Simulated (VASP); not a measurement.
# Au (P2_1/m) in VASP: single point with PBEsol

Aim: the single point of Au with PBEsol.

All numbers are computed with VASP 6.6.1; they aren't measurements. Logs are shortened: lines on timing, memory, paths and dates and some standing lists are left out, and cuts for length are marked.

**1. The cell of the first run**

The structure is monoclinic, space group P2_1/m (No. 11). Conventional cell: a = 2.823 Å, b = 4.893 Å, c = 2.920 Å, α = 90.00°, β = 118.91°, γ = 90.00°. Within 3.7 Å of Au (site symmetry m) lie 12 Au at 2.82 to 3.11 Å.

**2. Single point, PBEsol (atom 1 (Au) moved by (-0.300, +0.000) A along x and z)**

The input, INCAR:

```
PREC = Accurate
ENCUT = 520
EDIFF = 1E-6
ISMEAR = 0
SIGMA = 0.15
LREAL = False
LASPH = True
NELM = 100
ALGO = Fast
ISIF = 2
LWAVE = False
LCHARG = False
GGA = PS
NBANDS = 18
```

The input, KPOINTS:

```
Automatic mesh
0
Gamma
  20 20 10
```

The input, POSCAR:

```
Au
1.0
    1.4113099650     -2.5559330250      0.0000000000
    1.4113099650      2.5559330250      0.0000000000
    0.0000000000      0.0000000000      4.8931696100
Au
2
Direct
    0.5590437350      0.2283877950      0.2500000000
    0.3346720300      0.6653279700      0.7500000000
```

Potentials or basis: VASP PAW PBE potentials, release 64 (Au).

Started as:

```sh
> cat potpaw_PBE.64/Au/POTCAR > POTCAR
> mpirun -np 1 vasp_std > vasp.out
```

OUTCAR:

```text
PREC = Accurate
   ENCUT = 520
   EDIFF = 1E-6
   ISMEAR = 0
   LREAL = False
   LASPH = True
   NELM = 100
   ISIF = 2
   GGA = PS

 ion  position               nearest neighbor table
   1  0.559  0.228  0.250-   2 2.82   2 2.82   2 2.99   2 2.99   2 3.11   2 3.11
   2  0.335  0.665  0.750-   1 2.82   1 2.82   1 2.99   1 2.99   1 3.11   1 3.11

  LATTYP: Found a base centered orthorhombic cell.
 ALAT       =     2.8226199300
 B/A-ratio  =     1.8110359088
 C/A-ratio  =     1.7335559627

  Lattice vectors:

 A1 = (   1.4113099650,  -2.5559330250,   0.0000000000)
 A2 = (   1.4113099650,   2.5559330250,   0.0000000000)
 A3 = (   0.0000000000,   0.0000000000,   4.8931696100)

Analysis of symmetry for initial positions (statically):
=====================================================================
 Subroutine PRICEL returns:
 Original cell was already a primitive cell.

 Routine SETGRP: Setting up the symmetry group for a
 base centered orthorhombic supercell.

 Subroutine GETGRP returns: Found  4 space group operations
 (whereof  1 operations were pure point group operations)
 out of a pool of  8 trial point group operations.

The static configuration has the point symmetry C_1 .
 The point group associated with its full space group is C_2h.

Analysis of symmetry for dynamics (positions and initial velocities):
=====================================================================
 Subroutine PRICEL returns:
 Original cell was already a primitive cell.

 Routine SETGRP: Setting up the symmetry group for a
 base centered orthorhombic supercell.

 Subroutine GETGRP returns: Found  4 space group operations
 (whereof  1 operations were pure point group operations)
 out of a pool of  8 trial point group operations.

The dynamic configuration has the point symmetry C_1 .
 The point group associated with its full space group is C_2h.

 Subroutine INISYM returns: Found  4 space group operations
 (whereof  1 operations are pure point group operations),
 and found     1 'primitive' translations

----------------------------------------------------------------------------------------

                                     Primitive cell

  volume of cell :      35.3014

  direct lattice vectors                    reciprocal lattice vectors
     1.411309965 -2.555933025  0.000000000     0.354280783 -0.195623279  0.000000000
     1.411309965  2.555933025  0.000000000     0.354280783  0.195623279  0.000000000
     0.000000000  0.000000000  4.893169610     0.000000000  0.000000000  0.204366511

  length of vectors
     2.919689957  2.919689957  4.893169610     0.404701545  0.404701545  0.204366511

  position of ions in fractional coordinates (direct lattice)
     0.559043735  0.228387795  0.250000000
     0.334672030  0.665327970  0.750000000

  ion indices of the primitive-cell ions
   primitive index   ion index
                 1           1
                 2           2

----------------------------------------------------------------------------------------

 KPOINTS: Automatic mesh

Automatic generation of k-mesh.
 Grid dimensions read from file:
 generate k-points for:   20   20   10

 Generating k-lattice:

  Cartesian coordinates                     Fractional coordinates (reciprocal lattice)
     0.017714039 -0.009781164  0.000000000     0.050000000  0.000000000  0.000000000
     0.017714039  0.009781164  0.000000000     0.000000000  0.050000000  0.000000000
     0.000000000  0.000000000  0.020436651     0.000000000  0.000000000  0.100000000

  Length of vectors
     0.020235077  0.020235077  0.020436651

  Shift w.r.t. Gamma in fractional coordinates (k-lattice)
     0.000000000  0.000000000  0.000000000

 Subroutine IBZKPT returns following result:
 ===========================================

 Found   1212 irreducible k-points:

 Following reciprocal coordinates:
            Coordinates               Weight
  0.000000  0.000000  0.000000      1.000000
  0.050000 -0.000000  0.000000      2.000000
 -0.000000  0.050000  0.000000      2.000000
  0.100000 -0.000000  0.000000      2.000000
 -0.000000  0.100000  0.000000      2.000000
  0.150000  0.000000  0.000000      2.000000
[... 16 lines left out ...]
  0.100000  0.050000  0.000000      2.000000
  0.050000  0.100000  0.000000      2.000000
 [... further k-points ...]
   k-points           NKPTS =   1212   k-points in BZ     NKDIM =   1212   number of bands    NBANDS=     18
   number of dos      NEDOS =    301   number of ions     NIONS =      2
   total plane-waves  NPLWV =  20736
   dimension x,y,z NGX =    24 NGY =   24 NGZ =   36
   dimension x,y,z NGXF=    48 NGYF=   48 NGZF=   72
   ions per type =               2
   NGX,Y,Z   is equivalent  to a cutoff of  13.67, 13.67, 12.23 a.u.
   NGXF,Y,Z  is equivalent  to a cutoff of  27.33, 27.33, 24.46 a.u.
 SYSTEM =  unknown system
   PREC   = accura    normal or accurate (medium, high low for compatibility)
   ISTART =      0    job   : 0-new  1-cont  2-samecut
   ICHARG =      2    charge: 1-file 2-atom 10-const
   ISPIN  =      1    spin polarized calculation?
   LNONCOLLINEAR =      F non collinear calculations
   LSORBIT =      F    spin-orbit coupling
   LASPH  =      T    aspherical Exc in radial PAW
   ENCUT  =  520.0 eV  38.22 Ry    6.18 a.u.   5.43  5.43  9.10*2*pi/ulx,y,z
   NELM   =    100;   NELMIN=  2; NELMDL= -5     # of ELM steps
   EDIFF  = 0.1E-05   stopping-criterion for ELM
   LREAL  =      F    real-space projection
   EDIFFG = 0.1E-04   stopping-criterion for IOM
   NSW    =      0    number of steps for IOM
   IBRION =     -1    ionic relax: 0-MD 1-quasi-New 2-CG
   NFREE  =      0    steps in history (QN), initial steepest desc. (CG)
   ISIF   =      2    stress and relaxation
   ISYM   =      2    0-nonsym 1-usesym 2-fastsym
   POTIM  = 0.5000    time-step for ionic-motion
   TEBEG  =    0.0;   TEEND  =   0.0 temperature during run
   PSTRESS=    0.0 pullay stress
   NELECT =      22.0000    total number of electrons
   NUPDOWN=      -1.0000    fix difference up-down
   EMIN   =  10.00;   EMAX   =-10.00  energy-range for DOS
   EFERMI =   0.00;   METHOD = LEGACY
   ISMEAR =     0;   SIGMA  =   0.15  broadening in eV -4-tet -1-fermi 0-gaus
   EFERMI_NEDOS =   21; number of points for ismear=-14 and -15
   IALGO  =     68    algorithm
   IMIX   =      4    mixing-type and parameters
     AMIX     =   0.40;   BMIX     =  1.00
     AMIX_MAG =   1.60;   BMIX_MAG =  1.00
  volume/ion in A,a.u.               =      17.65       119.11
  Fermi-wavevector in a.u.,A,eV,Ry     =   1.398358  2.642513 26.604898  1.955405
  Thomas-Fermi vector in A             =   2.521524
   LORBIT       =      0    0 simple, 1 ext, 2 COOP (PROOUT), +10 PAW based schemes
   GGA     = PS    functional components
   LHFCALC =     F    Hartree Fock is set to
   AEXX    =    0.0000 exact exchange contribution
   IVDW    =     0    specifies the selected vdW correction
   LEPSILON=     F    determine dielectric tensor
   LRPA    =     F    only Hartree local field effects (RPA)
 non-spin polarized calculation
 RMM-DIIS sequential band-by-band and
 Gauss-broadening in eV      SIGMA  =   0.15
  energy-cutoff  :      520.00
  volume of cell :       35.30
 maximum number of plane-waves:       968
 NGX is ok and might be reduce to    24

 number of electron      21.9999996 magnetization

 Free energy of the ion-electron system (eV)
  ---------------------------------------------------
  ext. energy  EPLUGINS =         0.00000000
  ---------------------------------------------------
  free energy    TOTEN  =        -7.78914171 eV

  energy without entropy =       -7.78164339  energy(sigma->0) =       -7.78539255

 E-fermi :   8.6515     XC(G=0): -12.6725

 val. band max:        8.6492635886   @ k =   0.5000   0.0000   0.0000
 cond. band min:       8.6546246647   @ k =   0.4500   0.0500   0.1000
 fundamental gap:      0.0053610761
 Fermi energy:         8.6514810640

 k-point     1 :       0.0000    0.0000    0.0000
  band No.  band energies     occupation
      1      -0.8527      2.00000
      2       1.5745      2.00000
      3       3.7492      2.00000
      4       4.0073      2.00000
      5       4.3511      2.00000
      6       4.6403      2.00000
[... 10 lines left out ...]
     17      26.1004      0.00000
     18      28.7284      0.00000

 k-point     2 :       0.0500   -0.0000    0.0000
  band No.  band energies     occupation
      1      -0.7735      2.00000
      2       1.6406      2.00000
      3       3.7614      2.00000
      4       4.0546      2.00000
      5       4.3749      2.00000
      6       4.6294      2.00000
[... 10 lines left out ...]
     17      25.8100      0.00000
     18      27.7383      0.00000

 k-point     3 :      -0.0000    0.0500    0.0000
  band No.  band energies     occupation
      1      -0.7716      2.00000
      2       1.6461      2.00000
      3       3.7623      2.00000
      4       4.0410      2.00000
      5       4.3805      2.00000
      6       4.6358      2.00000
[... 10 lines left out ...]
     17      25.6127      0.00000
     18      28.0544      0.00000

 k-point     4 :       0.1000   -0.0000    0.0000
  band No.  band energies     occupation
      1      -0.5403      2.00000
      2       1.8281      2.00000
      3       3.7882      2.00000
      4       4.1818      2.00000
      5       4.4195      2.00000
      6       4.6280      2.00000
[... 375 lines left out ...]
      4       4.1693      2.00000
      5       4.4654      2.00000
      6       4.5810      2.00000
[... 10 lines left out ...]
     17      25.2535      0.00000
     18      26.9346      0.00000

 k-point    23 :       0.1000    0.0500    0.0000
  band No.  band energies     occupation
      1      -0.2985      2.00000
      2       2.0223      2.00000
      3       3.8200      2.00000
      4       4.4016      2.00000
      5       4.4639      2.00000
      6       4.5954      2.00000
[... 10 lines left out ...]
     17      24.8631      0.00000
     18      27.0035      0.00000

 k-point    24 :       0.0500    0.1000    0.0000
  band No.  band energies     occupation
      1      -0.2907      2.00000
      2       2.0465      2.00000
      3       3.7874      2.00000
      4       4.2616      2.00000
      5       4.5947      2.00000
      6       4.6664      2.00000
[... 10 lines left out ...]
     17      24.9784      0.00000
     18      26.5455      0.00000

 [... further k-points ...]

------------------------ aborting loop because EDIFF is reached ----------------------------------------

  FORCE on cell =-STRESS in cart. coord.  units (eV):
  Direction    XX          YY          ZZ          XY          YZ          ZX
  --------------------------------------------------------------------------------------
  -------------------------------------------------------------------------------------
  Total       -0.8517505     -1.3604287     -0.9929227      0.1105511      0.0000000      0.0000000
  in kB      -38.6572408    -61.7439231    -45.0644284      5.0174339      0.0000000      0.0000000
  external PRESSURE =     -48.4885308 kB  Pullay stress =       0.0000000 kB

 VOLUME and BASIS-vectors are now :
 -----------------------------------------------------------------------------
  energy-cutoff  :      520.00
  volume of cell :       35.30
      direct lattice vectors                 reciprocal lattice vectors
     1.411309965 -2.555933025  0.000000000     0.354280783 -0.195623279  0.000000000
     1.411309965  2.555933025  0.000000000     0.354280783  0.195623279  0.000000000
     0.000000000  0.000000000  4.893169610     0.000000000  0.000000000  0.204366511

 POSITION                                       TOTAL-FORCE (eV/Angst)
 -----------------------------------------------------------------------------------
      1.11131     -0.84513      1.22329         0.121304      0.110153     -0.000000
      1.41131      0.84513      3.66988        -0.121304     -0.110153      0.000000
 -----------------------------------------------------------------------------------
    total drift:                                0.000004      0.000000     -0.000000

  FREE ENERGIE OF THE ION-ELECTRON SYSTEM (eV)
  ---------------------------------------------------
  free  energy   TOTEN  =        -7.7891417052 eV

  energy  without entropy=       -7.7816433914  energy(sigma->0) =       -7.78539255
```

It took 11 min on 1 thread of AMD EPYC 7R43 (Zen 3), shared host; peak memory 0.63 GiB.

What came out:

```yaml
Free_energy: -7.7891 eV
Pressure: -4.8 GPa
Largest_force: 0.164 eV/Å
Band_gap_on_the_k_mesh: zero (bands 11 and 12 overlap by 6.44 eV)
```

Forces in eV/Å, atoms in the order of the input:
```
Au   0.121  0.110  0.000
Au  -0.121 -0.110  0.000
```

Caveat: the cell differs from its parent crystal (atom 1 (Au) moved by (-0.300, +0.000) A along x and z); the cell stands under tension; the PAW data sets were made with another functional, which shifts forces and pressure a little; spin-orbit coupling is left out, which moves the levels of the heavy elements.
